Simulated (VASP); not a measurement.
**MoS2: single point with PBE+D3(BJ)**

Crystal: MoS2.

```xyz
6
Lattice="3.0706 0.0000 0.0000 -1.5353 2.6592 0.0000 0.0000 0.0000 11.7895" Properties=species:S:1:pos:R:3 pbc="T T T"
Mo   -0.6825    1.7728    2.9474
Mo    2.2178    0.8864    8.8421
S     0.6778    1.7728    7.3153
S     0.8575    0.8864    1.4206
S     0.6778    1.7728   10.3689
S     0.8575    0.8864    4.4741
```

This cell differs from its parent crystal: atoms displaced along a vibrational mode, the cell strained.

```json
{
 "Program": "VASP 6.6.1",
 "Task": "single point",
 "Functional": "PBE",
 "Dispersion": "D3(BJ)",
 "Potentials or basis": "VASP PAW PBE potentials, release 64 (Mo_sv, S)",
 "Cutoff": "520 eV",
 "k mesh": "12 × 12 × 4",
 "Occupations": "gaussian, width 0.05 eV",
 "Spin": "no spin polarisation",
 "Dipole correction": "no",
 "Further INCAR settings": "ALGO = Normal; EDIFF = 1e-07; NBANDS = 35"
}
```

The pressure is 15.2 GPa and the largest force is 1.036 eV/Å. The band gap on the k mesh is 0.60 eV (least direct gap 1.72 eV). The dispersion energy per atom is -0.473 eV.

Forces on the atoms (eV/Å):
```
Mo   0.159 -0.083  0.000
Mo  -0.159  0.083  0.000
S    0.026  0.190 -1.018
S   -0.026 -0.190 -1.018
S    0.026  0.190  1.018
S   -0.026 -0.190  1.018
```

Stress tensor (GPa, compression positive):
```
13.06  0.06  0.00
 0.06 14.51  0.00
 0.00  0.00 18.16
```

Levels at points of the mesh, in eV from the valence-band top:
| k point | band 23 | band 24 | band 25 | band 26 | band 27 | band 28 | band 29 | band 30 |
| --- | --- | --- | --- | --- | --- | --- | --- | --- |
| (0.00, 0.00, 0.00) | -2.54 | -1.83 | -1.22 | 0.00 | 1.99 | 2.03 | 2.05 | 2.11 |
| (0.50, 0.00, 0.00) | -2.06 | -1.92 | -1.87 | -1.18 | 1.61 | 1.63 | 1.91 | 2.30 |
| (0.00, 0.50, 0.00) | -2.06 | -1.94 | -1.75 | -1.61 | 1.59 | 1.66 | 1.98 | 2.35 |
| (0.50, 0.50, 0.00) | -1.98 | -1.97 | -1.85 | -1.16 | 1.62 | 1.63 | 2.02 | 2.25 |
| (0.00, 0.00, 0.50) | -2.55 | -2.55 | -0.37 | -0.37 | 2.01 | 2.01 | 2.06 | 2.06 |
| (0.50, 0.00, 0.50) | -1.91 | -1.91 | -1.41 | -1.41 | 1.62 | 1.62 | 2.00 | 2.00 |
| (0.00, 0.50, 0.50) | -1.92 | -1.92 | -1.75 | -1.75 | 1.62 | 1.62 | 2.19 | 2.19 |
| (0.50, 0.50, 0.50) | -1.92 | -1.92 | -1.36 | -1.36 | 1.63 | 1.63 | 2.02 | 2.02 |

It took 14 min on 1 thread of Intel Xeon 8259CL, on a shared host, peak memory 0.65 GiB.

Caveat: the cell differs from its parent crystal (atoms displaced along a vibrational mode, the cell strained); the stress differs along the axes, from 13 to 18 GPa; forces of over 1 eV/Å act on the atoms, so gaps and moduli don't describe the material at rest. A k mesh can miss the band edges.
